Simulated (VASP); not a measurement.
# ZnS (Cc) in VASP: notebook

Runs on ZnS. Level: r2SCAN. Tasks: single point.

Program: VASP 6.6.1. These are calculated values, not measurements. Logs are shortened: lines on timing, memory, paths and dates and some standing lists are left out, and cuts for length are marked.

### 1 The cell of the first run

Symmetry: Cc, No. 9, monoclinic system. Conventional cell: a = 3.811 Å, b = 6.601 Å, c = 6.234 Å, α = 90.00°, β = 90.00°, γ = 90.00°. Within 2.6 Å of Zn (site symmetry 1) lie 3 S at 1.92 to 2.45 Å. Within 2.6 Å of S (site symmetry 1) lie 3 Zn at 1.92 to 2.45 Å.

### 2 Single point, r2SCAN (all Zn atoms moved -0.500 Å, as atom 1 along Cartesian [1 0 0])

File POSCAR:

```
ZnS
1.0
    3.8109987816      0.0000000000      0.0000000000
   -1.9054993908      3.3004217586      0.0000000000
    0.0000000000      0.0000000000      6.2340000000
Zn S
2 2
Direct
    0.2021341311      0.6666666667      0.0000000000
    0.5354674644      0.3333333333      0.5000000000
    0.3333333333      0.6666666667      0.3850000000
    0.6666666667      0.3333333333      0.8850000000
```

File INCAR.step1:

```
SYSTEM = ZnS
PREC = Accurate
ENCUT = 520
ISMEAR = 0
SIGMA = 0.05
LREAL = .False.
LASPH = .True.
NELM = 80
NBANDS = 26
GGA = PE
ALGO = Normal
EDIFF = 1E-4
LWAVE = .True.
LCHARG = .False.
```

File INCAR.step2:

```
SYSTEM = ZnS
PREC = Accurate
ENCUT = 520
EDIFF = 1E-7
ISMEAR = 0
SIGMA = 0.05
LREAL = .False.
LASPH = .True.
NELM = 80
ALGO = Normal
ISIF = 2
LWAVE = .False.
LCHARG = .False.
METAGGA = R2SCAN
LMIXTAU = .True.
NBANDS = 26
ISTART = 1
```

File KPOINTS:

```
Automatic mesh
0
Gamma
  6 6 4
  0 0 0
```

Potentials or basis: VASP PAW PBE potentials, release 64 (Zn, S).

Command:

```
cat potpaw_PBE.64/Zn/POTCAR potpaw_PBE.64/S/POTCAR > POTCAR
cp INCAR.step1 INCAR
mpirun -np 1 vasp_std > vasp.out
cp INCAR.step2 INCAR
mpirun -np 1 vasp_std > vasp.out
```

OUTCAR:

```text
SYSTEM = ZnS
   PREC = Accurate
   ENCUT = 520
   EDIFF = 1E-7
   ISMEAR = 0
   LREAL = .False.
   LASPH = .True.
   NELM = 80
   ISIF = 2
   METAGGA = R2SCAN
   ISTART = 1

 ion  position               nearest neighbor table
   1  0.202  0.667  0.000-   4 1.92   4 2.37   3 2.45   4 2.74
   2  0.535  0.333  0.500-   3 1.92   3 2.37   4 2.45   3 2.74
   3  0.333  0.667  0.385-   2 1.92   2 2.37   1 2.45   2 2.74
   4  0.667  0.333  0.885-   1 1.92   1 2.37   2 2.45   1 2.74

  LATTYP: Found a hexagonal cell.
 ALAT       =     3.8109987816
 C/A-ratio  =     1.6357916539

  Lattice vectors:

 A1 = (   3.8109987816,   0.0000000000,   0.0000000000)
 A2 = (  -1.9054993908,   3.3004217586,   0.0000000000)
 A3 = (   0.0000000000,   0.0000000000,   6.2340000000)

Analysis of symmetry for initial positions (statically):
=====================================================================
 Subroutine PRICEL returns:
 Original cell was already a primitive cell.

 Routine SETGRP: Setting up the symmetry group for a
 hexagonal supercell.

 Subroutine GETGRP returns: Found  2 space group operations
 (whereof  1 operations were pure point group operations)
 out of a pool of 24 trial point group operations.

The static configuration has the point symmetry C_1 .
 The point group associated with its full space group is C_1h.

Analysis of symmetry for dynamics (positions and initial velocities):
=====================================================================
 Subroutine PRICEL returns:
 Original cell was already a primitive cell.

 Routine SETGRP: Setting up the symmetry group for a
 hexagonal supercell.

 Subroutine GETGRP returns: Found  2 space group operations
 (whereof  1 operations were pure point group operations)
 out of a pool of 24 trial point group operations.

The dynamic configuration has the point symmetry C_1 .
 The point group associated with its full space group is C_1h.

 Subroutine INISYM returns: Found  2 space group operations
 (whereof  1 operations are pure point group operations),
 and found     1 'primitive' translations

----------------------------------------------------------------------------------------

                                     Primitive cell

  volume of cell :      78.4106

  direct lattice vectors                    reciprocal lattice vectors
     3.810998782  0.000000000  0.000000000     0.262398405  0.151495789  0.000000000
    -1.905499391  3.300421759  0.000000000     0.000000000  0.302991579  0.000000000
     0.000000000  0.000000000  6.234000000     0.000000000  0.000000000  0.160410651

  length of vectors
     3.810998782  3.810998782  6.234000000     0.302991579  0.302991579  0.160410651

  position of ions in fractional coordinates (direct lattice)
     0.202134131  0.666666667  0.000000000
     0.535467464  0.333333333  0.500000000
     0.333333333  0.666666667  0.385000000
     0.666666667  0.333333333  0.885000000

  ion indices of the primitive-cell ions
   primitive index   ion index
                 1           1
                 2           2
                 3           3
                 4           4

----------------------------------------------------------------------------------------

 KPOINTS: Automatic mesh

Automatic generation of k-mesh.
 Grid dimensions read from file:
 generate k-points for:    6    6    4

 Generating k-lattice:

  Cartesian coordinates                     Fractional coordinates (reciprocal lattice)
     0.043733067  0.025249298  0.000000000     0.166666667  0.000000000  0.000000000
     0.000000000  0.050498596  0.000000000     0.000000000  0.166666667  0.000000000
     0.000000000  0.000000000  0.040102663     0.000000000  0.000000000  0.250000000

  Length of vectors
     0.050498596  0.050498596  0.040102663

  Shift w.r.t. Gamma in fractional coordinates (k-lattice)
     0.000000000  0.000000000  0.000000000

 Subroutine IBZKPT returns following result:
 ===========================================

 Found     47 irreducible k-points:

 Following reciprocal coordinates:
            Coordinates               Weight
  0.000000  0.000000  0.000000      1.000000
  0.166667  0.000000  0.000000      4.000000
  0.000000  0.166667  0.000000      2.000000
  0.333333  0.000000  0.000000      4.000000
  0.000000  0.333333  0.000000      2.000000
  0.500000  0.000000  0.000000      2.000000
[... 16 lines left out ...]
  0.166667  0.166667  0.250000      4.000000
 -0.166667  0.333333  0.250000      4.000000
 [... further k-points ...]
   k-points           NKPTS =     47   k-points in BZ     NKDIM =     47   number of bands    NBANDS=     26
   number of dos      NEDOS =    301   number of ions     NIONS =      4
   total plane-waves  NPLWV =  37632
   dimension x,y,z NGX =    28 NGY =   28 NGZ =   48
   dimension x,y,z NGXF=    56 NGYF=   56 NGZF=   96
   ions per type =               2   2
   NGX,Y,Z   is equivalent  to a cutoff of  12.21, 12.21, 12.80 a.u.
   NGXF,Y,Z  is equivalent  to a cutoff of  24.43, 24.43, 25.60 a.u.
 SYSTEM =  ZnS
   PREC   = accura    normal or accurate (medium, high low for compatibility)
   ISTART =      1    job   : 0-new  1-cont  2-samecut
   ICHARG =      0    charge: 1-file 2-atom 10-const
   ISPIN  =      1    spin polarized calculation?
   LNONCOLLINEAR =      F non collinear calculations
   LSORBIT =      F    spin-orbit coupling
   LASPH  =      T    aspherical Exc in radial PAW
   ENCUT  =  520.0 eV  38.22 Ry    6.18 a.u.   7.09  7.09 11.59*2*pi/ulx,y,z
   NELM   =     80;   NELMIN=  2; NELMDL=  0     # of ELM steps
   EDIFF  = 0.1E-06   stopping-criterion for ELM
   LREAL  =      F    real-space projection
   EDIFFG = 0.1E-05   stopping-criterion for IOM
   NSW    =      0    number of steps for IOM
   IBRION =     -1    ionic relax: 0-MD 1-quasi-New 2-CG
   NFREE  =      0    steps in history (QN), initial steepest desc. (CG)
   ISIF   =      2    stress and relaxation
   ISYM   =      2    0-nonsym 1-usesym 2-fastsym
   POTIM  = 0.5000    time-step for ionic-motion
   TEBEG  =    0.0;   TEEND  =   0.0 temperature during run
   PSTRESS=    0.0 pullay stress
   NELECT =      36.0000    total number of electrons
   NUPDOWN=      -1.0000    fix difference up-down
   EMIN   =  10.00;   EMAX   =-10.00  energy-range for DOS
   EFERMI =   0.00;   METHOD = LEGACY
   ISMEAR =     0;   SIGMA  =   0.05  broadening in eV -4-tet -1-fermi 0-gaus
   EFERMI_NEDOS =   21; number of points for ismear=-14 and -15
   IALGO  =     38    algorithm
   IMIX   =      4    mixing-type and parameters
     AMIX     =   0.40;   BMIX     =  1.00
     AMIX_MAG =   1.60;   BMIX_MAG =  1.00
  volume/ion in A,a.u.               =      19.60       132.29
  Fermi-wavevector in a.u.,A,eV,Ry     =   1.262944  2.386617 21.701656  1.595027
  Thomas-Fermi vector in A             =   2.396326
   LORBIT       =      0    0 simple, 1 ext, 2 COOP (PROOUT), +10 PAW based schemes
   METAGGA = R2SCAN    functional components
   LHFCALC =     F    Hartree Fock is set to
   AEXX    =    0.0000 exact exchange contribution
   IVDW    =     0    specifies the selected vdW correction
   LEPSILON=     F    determine dielectric tensor
   LRPA    =     F    only Hartree local field effects (RPA)
 non-spin polarized calculation
 Gauss-broadening in eV      SIGMA  =   0.05
  energy-cutoff  :      520.00
  volume of cell :       78.41
 maximum number of plane-waves:      2133
   NGX = 15   NGY = 15   NGZ = 23

 number of electron      35.9999988 magnetization

 Free energy of the ion-electron system (eV)
  ---------------------------------------------------
  ext. energy  EPLUGINS =         0.00000000
  ---------------------------------------------------
  free energy    TOTEN  =       -35.63159609 eV

  energy without entropy =      -35.63159609  energy(sigma->0) =      -35.63159609

 E-fermi :   2.2890     XC(G=0): -10.2770

 val. band max:        1.9977832665   @ k =   0.0000   0.0000   0.0000
 cond. band min:       4.7581845599   @ k =   0.0000   0.0000   0.0000
 fundamental gap:      2.7604012934
 Fermi energy:         2.2890412165

 k-point     1 :       0.0000    0.0000    0.0000
  band No.  band energies     occupation
      1     -12.1276      2.00000
      2     -11.2481      2.00000
      3      -5.3858      2.00000
      4      -5.3741      2.00000
      5      -5.1536      2.00000
      6      -4.9740      2.00000
[... 18 lines left out ...]
     25      10.9349      0.00000
     26      11.5735      0.00000

 k-point     2 :       0.1667    0.0000    0.0000
  band No.  band energies     occupation
      1     -11.9477      2.00000
      2     -11.1504      2.00000
      3      -5.4091      2.00000
      4      -5.3574      2.00000
      5      -5.1252      2.00000
      6      -4.9230      2.00000
[... 18 lines left out ...]
     25      10.6695      0.00000
     26      11.3827      0.00000

 k-point     3 :       0.0000    0.1667    0.0000
  band No.  band energies     occupation
      1     -11.9413      2.00000
      2     -11.1336      2.00000
      3      -5.4303      2.00000
      4      -5.3651      2.00000
      5      -5.0702      2.00000
      6      -4.9431      2.00000
[... 18 lines left out ...]
     25      10.9402      0.00000
     26      11.4042      0.00000

 k-point     4 :       0.3333    0.0000    0.0000
  band No.  band energies     occupation
      1     -11.5237      2.00000
      2     -10.9712      2.00000
      3      -5.3730      2.00000
      4      -5.3103      2.00000
      5      -5.1038      2.00000
      6      -4.8460      2.00000
[... 18 lines left out ...]
     25      11.3981      0.00000
     26      12.2473      0.00000

 k-point     5 :       0.0000    0.3333    0.0000
  band No.  band energies     occupation
      1     -11.5019      2.00000
      2     -10.9134      2.00000
      3      -5.4380      2.00000
      4      -5.3269      2.00000
      5      -4.9896      2.00000
      6      -4.9684      2.00000
[... 18 lines left out ...]
     25      11.1835      0.00000
     26      12.0574      0.00000

 k-point     6 :       0.5000    0.0000    0.0000
  band No.  band energies     occupation
      1     -11.2432      2.00000
      2     -10.9211      2.00000
      3      -5.3027      2.00000
      4      -5.2659      2.00000
      5      -5.0940      2.00000
      6      -4.8494      2.00000
[... 427 lines left out ...]
 k-point    21 :       0.5000    0.0000    0.2500
  band No.  band energies     occupation
      1     -11.2166      2.00000
      2     -10.9391      2.00000
      3      -5.3009      2.00000
      4      -5.2521      2.00000
      5      -5.1346      2.00000
      6      -4.8449      2.00000
[... 18 lines left out ...]
     25      12.2677      0.00000
     26      13.5814      0.00000

 k-point    22 :       0.0000    0.5000    0.2500
  band No.  band energies     occupation
      1     -11.1594      2.00000
      2     -10.8872      2.00000
      3      -5.3889      2.00000
      4      -5.3127      2.00000
      5      -5.0320      2.00000
      6      -4.9983      2.00000
[... 18 lines left out ...]
     25      12.1983      0.00000
     26      14.0156      0.00000

 k-point    23 :       0.1667    0.1667    0.2500
  band No.  band energies     occupation
      1     -11.5308      2.00000
      2     -11.1002      2.00000
      3      -5.4029      2.00000
      4      -5.3666      2.00000
      5      -5.0256      2.00000
      6      -4.9083      2.00000
[... 18 lines left out ...]
     25      10.8451      0.00000
     26      11.6829      0.00000

 k-point    24 :      -0.1667    0.3333    0.2500
  band No.  band energies     occupation
      1     -11.5606      2.00000
      2     -11.0640      2.00000
      3      -5.4217      2.00000
      4      -5.3263      2.00000
      5      -5.0703      2.00000
      6      -4.9291      2.00000
[... 18 lines left out ...]
     25      11.0716      0.00000
     26      11.8226      0.00000

 [... further k-points ...]
[... 5 lines left out ...]
  --------------------------------------------------------------------------------------
  -------------------------------------------------------------------------------------
  Total        9.8547060      5.4729688      1.2962207      0.0000000      0.0000000      5.6626349
  in kB      201.3627833    111.8300472     26.4858838      0.0000000      0.0000000    115.7055251
  external PRESSURE =     113.2262381 kB  Pullay stress =       0.0000000 kB

 VOLUME and BASIS-vectors are now :
 -----------------------------------------------------------------------------
  energy-cutoff  :      520.00
  volume of cell :       78.41
      direct lattice vectors                 reciprocal lattice vectors
     3.810998782  0.000000000  0.000000000     0.262398405  0.151495789  0.000000000
    -1.905499391  3.300421759  0.000000000     0.000000000  0.302991579  0.000000000
     0.000000000  0.000000000  6.234000000     0.000000000  0.000000000  0.160410651

 POSITION                                       TOTAL-FORCE (eV/Angst)
 -----------------------------------------------------------------------------------
     -0.50000      2.20028      0.00000         4.804291      3.156942      2.313415
      1.40550      1.10014      3.11700         4.804291     -3.156942      2.313415
     -0.00000      2.20028      2.40009        -4.804291      3.306157     -2.313415
      1.90550      1.10014      5.51709        -4.804291     -3.306157     -2.313415
 -----------------------------------------------------------------------------------
    total drift:                                0.003395      0.000096      0.013141

  FREE ENERGIE OF THE ION-ELECTRON SYSTEM (eV)
  ---------------------------------------------------
  free  energy   TOTEN  =       -35.6315960918 eV

  energy  without entropy=      -35.6315960918  energy(sigma->0) =      -35.63159609
```

It took 5 min on 1 thread of Intel Xeon Platinum 8375C at 2.90GHz (Ice Lake), shared host; peak memory 0.24 GiB.

What came out:

| Quantity | Value |
| --- | --- |
| Free energy | -35.6316 eV |
| Pressure | 11.3 GPa |
| Largest force | 6.274 eV/Å |
| Band gap on the k mesh | 2.76 eV |

Forces in eV/Å, atoms in the order of the input:
```
Zn   4.804  3.157  2.313
Zn   4.804 -3.157  2.313
S   -4.804  3.306 -2.313
S   -4.804 -3.306 -2.313
```

Caveat: the cell differs from its parent crystal (all Zn atoms moved -0.500 Å, as atom 1 along Cartesian [1 0 0]); the stress differs along the axes, from 3 to 20 GPa; the PAW data sets were made with another functional, which shifts forces and pressure a little.

### 3 Single point, r2SCAN (all Zn atoms moved +0.375 Å, as atom 1 along Cartesian [1 0 0])

Changes to POSCAR since step 2:

```diff
@@ -8,4 +8,4 @@
 Direct
-    0.2021341311      0.6666666667      0.0000000000
-    0.5354674644      0.3333333333      0.5000000000
+    0.4317327350      0.6666666667      0.0000000000
+    0.7650660684      0.3333333333      0.5000000000
     0.3333333333      0.6666666667      0.3850000000
```

File INCAR.step1:

```
PREC     = Accurate       # precision mode
ENCUT    = 520            # plane-wave cutoff, eV
ISMEAR   = 0              # smearing method
SIGMA    = 0.05           # smearing width, eV
LREAL    = False          # projectors in reciprocal space
LASPH    = True           # aspherical terms in the spheres
NELM     = 100            # most SCF steps
NBANDS   = 26             # bands
GGA      = PE             # functional
ALGO     = Normal         # electronic algorithm
EDIFF    = 1E-4           # SCF threshold, eV
LWAVE    = True           # write WAVECAR
LCHARG   = False          # write CHGCAR
```

File INCAR.step2:

```
PREC     = Accurate       # precision mode
ENCUT    = 520            # plane-wave cutoff, eV
EDIFF    = 1E-6           # SCF threshold, eV
ISMEAR   = 0              # smearing method
SIGMA    = 0.05           # smearing width, eV
LREAL    = False          # projectors in reciprocal space
LASPH    = True           # aspherical terms in the spheres
NELM     = 100            # most SCF steps
ALGO     = Normal         # electronic algorithm
ISIF     = 2              # what is computed and relaxed
LWAVE    = False          # write WAVECAR
LCHARG   = False          # write CHGCAR
METAGGA  = R2SCAN         # meta-GGA
LMIXTAU  = True         
NBANDS   = 26             # bands
ISTART   = 1
```

File KPOINTS:

```
regular mesh
0
Gamma
  6 6 4
```

Potentials or basis: VASP PAW PBE potentials, release 64 (Zn, S).

Command:

```
cat potpaw_PBE.64/Zn/POTCAR potpaw_PBE.64/S/POTCAR > POTCAR
cp INCAR.step1 INCAR
mpirun -np 1 vasp_std > vasp.out
cp INCAR.step2 INCAR
mpirun -np 1 vasp_std > vasp.out
```

Run time: 4.3 min. Hardware: 1 thread of Intel Xeon Platinum 8375C at 2.90GHz (Ice Lake), shared host; peak memory 0.25 GiB.

The run converged. Its results:

```
Free energy            : -36.6199 eV
Pressure               : 6.2 GPa
Largest force          : 3.862 eV/Å
Band gap on the k mesh : 2.76 eV
```

Forces in eV/Å, atoms in the order of the input:
```
Zn  -3.164  1.649  1.359
Zn  -3.164 -1.649  1.359
S    3.164  1.748 -1.359
S    3.164 -1.748 -1.359
```

Stress tensor (GPa, compression positive):
```
12.13  0.00 -7.38
 0.00  5.92  0.00
-7.38  0.00  0.68
```

Levels at points of the mesh, in eV from the valence-band top:
| k point | band 14 | band 15 | band 16 | band 17 | band 18 | band 19 | band 20 | band 21 | band 22 | band 23 |
| --- | --- | --- | --- | --- | --- | --- | --- | --- | --- | --- |
| (0.00, 0.00, 0.00) | -1.27 | -1.15 | -0.09 | -0.03 | 0.00 | 2.76 | 3.42 | 6.55 | 6.59 | 7.07 |
| (0.50, 0.00, 0.00) | -4.06 | -3.26 | -2.32 | -1.83 | -1.00 | 3.62 | 4.83 | 5.28 | 7.48 | 7.83 |
| (0.00, 0.50, 0.00) | -4.41 | -3.46 | -1.92 | -1.92 | -0.71 | 3.61 | 4.55 | 5.02 | 7.62 | 7.81 |
| (0.00, 0.00, 0.50) | -2.91 | -1.08 | -1.08 | -0.15 | -0.15 | 4.01 | 4.01 | 6.45 | 6.45 | 7.22 |
| (0.50, 0.00, 0.50) | -4.57 | -2.08 | -1.96 | -1.52 | -1.28 | 3.38 | 4.37 | 4.84 | 6.00 | 9.27 |
| (0.00, 0.50, 0.50) | -5.05 | -2.12 | -2.12 | -1.17 | -1.17 | 3.81 | 3.81 | 5.27 | 5.27 | 9.64 |

Caveat: the cell differs from its parent crystal (all Zn atoms moved +0.375 Å, as atom 1 along Cartesian [1 0 0]); the stress differs along the axes, from 1 to 12 GPa; the PAW data sets were made with another functional, which shifts forces and pressure a little.

(Continued in part 2 of 2.)
